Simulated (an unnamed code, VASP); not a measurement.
## One calculation of CsO7, two programs

Contents of INCAR:

```
SYSTEM = CsO7
PREC = Accurate ; ENCUT = 600
EDIFF = 1E-6 ; ISMEAR = 0
SIGMA = 0.1 ; LREAL = .FALSE.
LASPH = .TRUE. ; NELM = 100
ALGO = Normal ; ISIF = 3
LWAVE = .FALSE. ; LCHARG = .FALSE.
GGA = PE ; IBRION = 2
NSW = 90 ; EDIFFG = -0.04
```

File KPOINTS:

```
Automatic mesh
0
G
  4 4 4
  0 0 0
```

POSCAR

```
CsO7
1.0
    0.0000000000      3.8918070500      3.8918070500
    3.8918070500      0.0000000000      3.8918070500
    3.8918070500      3.8918070500      0.0000000000
Cs O
1 7
Direct
    0.0000000000      0.0000000000      0.0000000000
    0.5000000000      0.5000000000      0.5000000000
    0.0000000000      0.0000000000      0.5000000000
    0.5000000000      0.0000000000      0.5000000000
    0.0000000000      0.5000000000      0.5000000000
    0.5000000000      0.5000000000      0.0000000000
    0.0000000000      0.5000000000      0.0000000000
    0.5000000000      0.0000000000      0.0000000000
```

Input for the unnamed code:

```yaml
crystal:
  lattice:
    - [0.0, 3.89180705, 3.89180705]
    - [3.89180705, 0.0, 3.89180705]
    - [3.89180705, 3.89180705, 0.0]
  atoms:
    - { symbol: Cs, position: [0.0, 0.0, 0.0] }
    - { symbol: O, position: [0.5, 0.5, 0.5] }
    - { symbol: O, position: [0.0, 0.0, 0.5] }
    - { symbol: O, position: [0.5, 0.0, 0.5] }
    - { symbol: O, position: [0.0, 0.5, 0.5] }
    - { symbol: O, position: [0.5, 0.5, 0.0] }
    - { symbol: O, position: [0.0, 0.5, 0.0] }
    - { symbol: O, position: [0.5, 0.0, 0.0] }
basis:
  ecutwfc: 420
kpoints:
  mp_grid: { grid: [4, 4, 4] }
hamiltonian:
  xc: pbe
scf:
  occupations: { method: gaussian, width: 0.1 }
  lower_state_search: "off"
output:
  forces: true
  stress: true
  eigenvalues: true
relax:
  adjacent_minimum: "off"
  f_tol: 0.04
  max_steps: 70
  cell: { stress_tol: 0.4 }
```

Change from the starting cell: species swapped into the LiPd7 type (Fm-3m, No. 225).

Alike in both runs: task relaxation of cell and atoms; functional PBE; k mesh 4 × 4 × 4; occupations gaussian, width 0.1 eV; no spin polarisation.

```csv
,VASP,unnamed code
version,VASP 6.6.1,unnamed code
potentials or method,"VASP PAW PBE potentials, release 64 (Cs_sv, O)","scalar-relativistic, plane waves, PAW"
plane-wave cutoff (eV),600,420
valence electrons in the cell,51,51
```

```tsv
	VASP	unnamed code	unnamed code less VASP
gap on the k mesh at the Fermi level, each at its own relaxed structure (eV)	none	none	-
relaxed volume (Å³/atom)	10.93	10.71	-0.223
relaxed length of the cell vector where the two differ most in proportion (Å)	4.982	4.948	-0.0342
```

A gap of «none» marks a metal or a gap that the smearing closes.

Neither program's run includes spin-orbit coupling. Noted on VASP's run: the volume moved by over 15 %.

Cost of the runs:

|  | unnamed code | VASP |
| --- | --- | --- |
| wall time | 8 s | not given |
| run on | 1 thread | 1 core |
| processor | Intel Xeon 6975P-C (Granite Rapids) | Intel Xeon Platinum 8488C (Sapphire Rapids) |
| launch command | `dft run input.yaml --threads 1 --pin off --max-ram 2048MiB --backend cpu --events-out ev --progress --plain --runs-dir out` | `mpirun -np 1 vasp_std > vasp.out` |

Each run was timed once on a shared host, so it is rough. The unnamed code's time covers its whole relaxation, of 7 steps. The unnamed code was a development build. These times show the scale of the cost.
